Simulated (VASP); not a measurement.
# Fe (Im-3m) in VASP: further runs, part 2 of 2

VASP 6.6.1.

### 3 Single point, r2SCAN

Contents of POSCAR:

```
Fe
1.0
   -1.3650158294      1.3650158294      1.3650158294
    1.3650158294     -1.3650158294      1.3650158294
    1.3650158294      1.3650158294     -1.3650158294
Fe
1
Direct
    0.0000000000      0.0000000000      0.0000000000
```

Contents of INCAR.step1:

```
PREC = Accurate ; ENCUT = 660
ISMEAR = -1 ; SIGMA = 0.6
LREAL = False ; LASPH = True
NELM = 120 ; NBANDS = 10
GGA = PE ; ALGO = Normal
EDIFF = 1E-5 ; LWAVE = True
LCHARG = False ; GGA_COMPAT = False
```

Contents of INCAR.step2:

```
PREC = Accurate ; ENCUT = 660
EDIFF = 1E-6 ; ISMEAR = -1
SIGMA = 0.6 ; LREAL = False
LASPH = True ; NELM = 120
ALGO = Normal ; ISIF = 2
LWAVE = False ; LCHARG = False
METAGGA = R2SCAN ; LMIXTAU = True
NBANDS = 10 ; ISTART = 1
GGA_COMPAT = False
```

Contents of KPOINTS:

```
Automatic mesh
0
Gamma
  16 16 16
```

Potentials or basis: VASP PAW PBE potentials, release 64 (Fe).

The run is started by

```console
$ cat potpaw_PBE.64/Fe/POTCAR > POTCAR
$ cp INCAR.step1 INCAR
$ mpirun -np 1 vasp_std > vasp.out
$ cp INCAR.step2 INCAR
$ mpirun -np 1 vasp_std > vasp.out
```

OUTCAR:

```text
PREC = Accurate
   ENCUT = 660
   EDIFF = 1E-6
   ISMEAR = -1
   LREAL = False
   LASPH = True
   NELM = 120
   ISIF = 2
   METAGGA = R2SCAN
   ISTART = 1

 ion  position               nearest neighbor table
   1  0.000  0.000  0.000-

  LATTYP: Found a body centered cubic cell.
 ALAT       =     2.7300316588

  Lattice vectors:

 A1 = (  -1.3650158294,   1.3650158294,   1.3650158294)
 A2 = (   1.3650158294,  -1.3650158294,   1.3650158294)
 A3 = (   1.3650158294,   1.3650158294,  -1.3650158294)

Analysis of symmetry for initial positions (statically):
=====================================================================
 Subroutine PRICEL returns:
 Original cell was already a primitive cell.

 Routine SETGRP: Setting up the symmetry group for a
 body centered cubic supercell.

 Subroutine GETGRP returns: Found 48 space group operations
 (whereof 48 operations were pure point group operations)
 out of a pool of 48 trial point group operations.

The static configuration has the point symmetry O_h .

Analysis of symmetry for dynamics (positions and initial velocities):
=====================================================================
 Subroutine PRICEL returns:
 Original cell was already a primitive cell.

 Routine SETGRP: Setting up the symmetry group for a
 body centered cubic supercell.

 Subroutine GETGRP returns: Found 48 space group operations
 (whereof 48 operations were pure point group operations)
 out of a pool of 48 trial point group operations.

The dynamic configuration has the point symmetry O_h .

 Subroutine INISYM returns: Found 48 space group operations
 (whereof 48 operations are pure point group operations),
 and found     1 'primitive' translations

----------------------------------------------------------------------------------------

                                     Primitive cell

[... 104 lines left out ...]
   EFERMI_NEDOS =   21; number of points for ismear=-14 and -15
   IALGO  =     38    algorithm
   IMIX   =      4    mixing-type and parameters
     AMIX     =   0.40;   BMIX     =  1.00
     AMIX_MAG =   1.60;   BMIX_MAG =  1.00
  volume/ion in A,a.u.               =      10.17        68.65
  Fermi-wavevector in a.u.,A,eV,Ry     =   1.511056  2.855481 31.066038  2.283289
  Thomas-Fermi vector in A             =   2.621164
   LORBIT       =      0    0 simple, 1 ext, 2 COOP (PROOUT), +10 PAW based schemes
   METAGGA = R2SCAN    functional components
   LHFCALC =     F    Hartree Fock is set to
   AEXX    =    0.0000 exact exchange contribution
   IVDW    =     0    specifies the selected vdW correction
   LEPSILON=     F    determine dielectric tensor
   LRPA    =     F    only Hartree local field effects (RPA)
 non-spin polarized calculation
  energy-cutoff  :      660.00
  volume of cell :       10.17
 maximum number of plane-waves:       403
   NGX =  9   NGY =  9   NGZ =  9

 number of electron       7.9999999 magnetization

 Free energy of the ion-electron system (eV)
  ---------------------------------------------------
  ext. energy  EPLUGINS =         0.00000000
  ---------------------------------------------------
  free energy    TOTEN  =       -14.49978890 eV

  energy without entropy =      -12.55988933  energy(sigma->0) =      -13.52983911

 E-fermi :   7.0471     XC(G=0): -15.0195

 val. band max:        7.0449729296   @ k =  -0.2500   0.3125   0.0625
 cond. band min:       7.0599415550   @ k =   0.3125   0.1250   0.0625
 fundamental gap:      0.0149686254
 Fermi energy:         7.0470786697

 k-point     1 :       0.0000    0.0000    0.0000
  band No.  band energies     occupation
      1      -2.6103      2.00000
      2       5.1039      1.92453
      3       5.1039      1.92453
      4       5.1039      1.92453
      5       7.0794      0.97303
      6       7.0795      0.97303
      7      34.1158      0.00000
      8      34.1158      0.00000
      9      34.1158      0.00000
     10      40.2540      0.00000
[... 287 lines left out ...]
 k-point    24 :       0.2500    0.1875    0.0000
  band No.  band energies     occupation
      1       2.1304      1.99945
      2       3.9047      1.98943
      3       4.4057      1.97580
      4       6.7473      1.24471
      5       7.4359      0.68685
      6       9.0340      0.07035
      7      21.0383      0.00000
      8      23.3727      0.00000
      9      30.2083      0.00000
     10      35.6445      0.00000

 [... further k-points ...]
[... 5 lines left out ...]
  --------------------------------------------------------------------------------------
  -------------------------------------------------------------------------------------
  Total        1.0609804      1.0609804      1.0609804      0.0000000      0.0000000      0.0000000
  in kB      167.0878638    167.0878638    167.0878638      0.0000000      0.0000000      0.0000000
  external PRESSURE =     167.0878638 kB  Pullay stress =       0.0000000 kB

 VOLUME and BASIS-vectors are now :
 -----------------------------------------------------------------------------
  energy-cutoff  :      660.00
  volume of cell :       10.17
      direct lattice vectors                 reciprocal lattice vectors
    -1.365015829  1.365015829  1.365015829     0.000000000  0.366296118  0.366296118
     1.365015829 -1.365015829  1.365015829     0.366296118  0.000000000  0.366296118
     1.365015829  1.365015829 -1.365015829     0.366296118  0.366296118  0.000000000

 POSITION                                       TOTAL-FORCE (eV/Angst)
 -----------------------------------------------------------------------------------
      0.00000      0.00000      0.00000         0.000000      0.000000     -0.000000
 -----------------------------------------------------------------------------------
    total drift:                                0.000000      0.000000      0.000000

  FREE ENERGIE OF THE ION-ELECTRON SYSTEM (eV)
  ---------------------------------------------------
  free  energy   TOTEN  =       -14.4997888962 eV

  energy  without entropy=      -12.5598893270  energy(sigma->0) =      -13.52983911
```

OUTCAR.step1:

```text
PREC = Accurate
   ENCUT = 660
   ISMEAR = -1
   LREAL = False
   LASPH = True
   NELM = 120
[... 526 lines left out ...]
 POSITION                                       TOTAL-FORCE (eV/Angst)
 -----------------------------------------------------------------------------------
      0.00000      0.00000      0.00000        -0.000000      0.000000      0.000000
 -----------------------------------------------------------------------------------
    total drift:                                0.000000     -0.000000      0.000000

  FREE ENERGIE OF THE ION-ELECTRON SYSTEM (eV)
  ---------------------------------------------------
  free  energy   TOTEN  =        -8.9926068076 eV

  energy  without entropy=       -7.0082869346  energy(sigma->0) =       -8.00044687
```

OSZICAR.step1:

```text
N       E                     dE             d eps       ncg     rms          rms(c)
DAV:   1     0.200617087029E+02    0.20062E+02   -0.50263E+03  3052   0.127E+03
DAV:   2    -0.968970238401E+01   -0.29751E+02   -0.27810E+02  2926   0.146E+02
DAV:   3    -0.102932455468E+02   -0.60354E+00   -0.60023E+00  3202   0.261E+01
DAV:   4    -0.102958002858E+02   -0.25547E-02   -0.25543E-02  3096   0.156E+00
DAV:   5    -0.102958181633E+02   -0.17878E-04   -0.17878E-04  3152   0.128E-01    0.126E+01
DAV:   6    -0.909027764885E+01    0.12055E+01   -0.94123E+00  3122   0.492E+01    0.262E+00
DAV:   7    -0.901227188420E+01    0.78006E-01   -0.43624E-01  3184   0.105E+01    0.154E+00
DAV:   8    -0.899454311501E+01    0.17729E-01   -0.14658E-02  4344   0.118E+00    0.425E-01
DAV:   9    -0.899260632097E+01    0.19368E-02   -0.87374E-04  3082   0.328E-01    0.778E-02
DAV:  10    -0.899260680758E+01   -0.48662E-06   -0.31836E-06  2122   0.215E-02
   1 F= -.89926068E+01 E0= -.80004469E+01  d E =-.198432E+01
```

Run time: 34 s. Hardware: 1 thread of Intel Xeon Platinum 8559C (Emerald Rapids), shared host; peak memory 0.14 GiB.

What came out:

```yaml
Free_energy: -14.4998 eV
Pressure: 16.7 GPa
Band_gap_on_the_k_mesh: zero (band 4 reaches 8.15 eV, above the bottom of band 5 at 6.01 eV)
```

Caveat: the PAW data sets were made with another functional, which shifts forces and pressure a little; the run has no spin polarisation. Spin polarisation is off, so any magnetic state and its effect on volume and gap are missing.

### 4 Single point, r2SCAN

Contents of POSCAR:

```
Fe
1.0
   -1.3650158249      1.3650158249      1.3650158249
    1.3650158249     -1.3650158249      1.3650158249
    1.3650158249      1.3650158249     -1.3650158249
Fe
1
Direct
    0.0000000000      0.0000000000      0.0000000000
```

Contents of INCAR.step1:

```
PREC     = Accurate       # precision mode
ENCUT    = 520            # plane-wave cutoff, eV
ISMEAR   = -1             # smearing method
SIGMA    = 0.1            # smearing width, eV
LREAL    = False          # projectors in reciprocal space
LASPH    = True           # aspherical terms in the spheres
NELM     = 100            # most SCF steps
NBANDS   = 10             # bands
GGA      = PE             # functional
ALGO     = Normal         # electronic algorithm
EDIFF    = 1E-4           # SCF threshold, eV
LWAVE    = True           # write WAVECAR
LCHARG   = False          # write CHGCAR
```

Contents of INCAR.step2:

```
PREC     = Accurate       # precision mode
ENCUT    = 520            # plane-wave cutoff, eV
EDIFF    = 1E-6           # SCF threshold, eV
ISMEAR   = -1             # smearing method
SIGMA    = 0.1            # smearing width, eV
LREAL    = False          # projectors in reciprocal space
LASPH    = True           # aspherical terms in the spheres
NELM     = 100            # most SCF steps
ALGO     = Normal         # electronic algorithm
ISIF     = 2              # what is computed and relaxed
LWAVE    = False          # write WAVECAR
LCHARG   = False          # write CHGCAR
METAGGA  = R2SCAN         # meta-GGA
LMIXTAU  = True         
NBANDS   = 10             # bands
ISTART   = 1
```

Contents of KPOINTS:

```
Automatic mesh
0
Gamma
  15 15 15
```

The run is started by

```console
$ cat potpaw_PBE.64/Fe/POTCAR > POTCAR
$ cp INCAR.step1 INCAR
$ mpirun -np 1 vasp_std > vasp.out
$ cp INCAR.step2 INCAR
$ mpirun -np 1 vasp_std > vasp.out
```

Run time: 31 s. Hardware: 1 thread of AMD EPYC 9R45 (Zen 5), shared host; peak memory 0.1 GiB.

Results (log left out):

```
Free energy            : -13.3465 eV
Pressure               : 0.6 GPa
Band gap on the k mesh : zero (band 4 reaches 7.90 eV, above the bottom of band 5 at 5.89 eV)
```

Levels at points of the mesh, in eV from the Fermi level:
```
           k point  band 1  band 2  band 3  band 4  band 5  band 6  band 7  band 8
(0.00, 0.00, 0.00)   -9.60   -2.01   -2.01   -2.01    0.00    0.00   27.17   27.17
```

Caveat: the PAW data sets were made with another functional, which shifts forces and pressure a little; the run has no spin polarisation. Spin polarisation is off, so any magnetic state and its effect on volume and gap are missing.

### 5 Overview

| k mesh | cutoff (eV) | smearing | gap on the mesh (eV) | pressure (GPa) |
| --- | --- | --- | --- | --- |
| 16 × 16 × 16 | 660 | fermi-dirac 0.3 eV | none | 6.2 |
| 16 × 16 × 16 | 660 | fermi-dirac 0.6 eV | none | 16.7 |
| 15 × 15 × 15 | 520 | fermi-dirac 0.1 eV | none | 0.6 |

Alike in all rows: task single point; level r2SCAN; potentials or basis VASP PAW PBE potentials, release 64 (Fe); no spin polarisation; cell as given.

Every run on the cell as given and a fine mesh finds a metal.

Caveats: the PAW data sets were made with another functional, which shifts forces and pressure a little; the run has no spin polarisation.

Total energies depend on the potentials used, so only differences within one code and one set of settings carry meaning.
